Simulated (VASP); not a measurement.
Here is a VASP 6.6.1 calculation.

File INCAR:

```
SYSTEM = Li2Cd
PREC = Accurate
ENCUT = 750
EDIFF = 1E-6
ISMEAR = 0
SIGMA = 0.1
LREAL = .FALSE.
LASPH = .TRUE.
NELM = 120
ALGO = Normal
ISIF = 2
LWAVE = .FALSE.
LCHARG = .FALSE.
GGA = PE
NBANDS = 48
GGA_COMPAT = .FALSE.
```

The input KPOINTS:

```
Automatic mesh
0
G
  4 4 4
  0 0 0
```

Contents of POSCAR:

```
Li2Cd
1.0
    0.0000000000      5.0455800000      5.0455800000
    5.0455800000      0.0000000000      5.0455800000
    5.0455800000      5.0455800000      0.0000000000
Li Cd
8 4
Direct
    0.8983840000      0.8983840000      0.8983840000
    0.8983840000      0.8983840000      0.3048480000
    0.8983840000      0.3048480000      0.8983840000
    0.3516160000      0.3516160000      0.9451520000
    0.3516160000      0.3516160000      0.3516160000
    0.3048480000      0.8983840000      0.8983840000
    0.3516160000      0.9451520000      0.3516160000
    0.9451520000      0.3516160000      0.3516160000
    0.6250000000      0.6250000000      0.6250000000
    0.6250000000      0.6250000000      0.1250000000
    0.6250000000      0.1250000000      0.6250000000
    0.1250000000      0.6250000000      0.6250000000
```

Potentials or basis: VASP PAW PBE potentials, release 64 (Li_sv, Cd).

The run is started by

```sh
$ cat potpaw_PBE.64/Li_sv/POTCAR potpaw_PBE.64/Cd/POTCAR > POTCAR
$ mpirun -np 1 vasp_std > vasp.out
```

Question: Estimate the band gap on the k mesh.

Answer: Zero (bands 36 and 37 overlap by 1.44 eV).

Question: Estimate the largest force.

Answer: 0.078 eV/Å.

Forces in eV/Å, atoms in the order of the input:
```
Li  -0.045 -0.045 -0.045
Li   0.045  0.045 -0.045
Li   0.045 -0.045  0.045
Li  -0.045 -0.045  0.045
Li   0.045  0.045  0.045
Li  -0.045  0.045  0.045
Li  -0.045  0.045 -0.045
Li   0.045 -0.045 -0.045
Cd   0.000  0.000  0.000
Cd   0.000  0.000  0.000
Cd   0.000  0.000  0.000
Cd   0.000  0.000  0.000
```

The PBE single point behind this (12 atoms in its input) took 4.3 min of wall time on one MPI rank of virtual AMD Turin. The host was shared with other jobs.
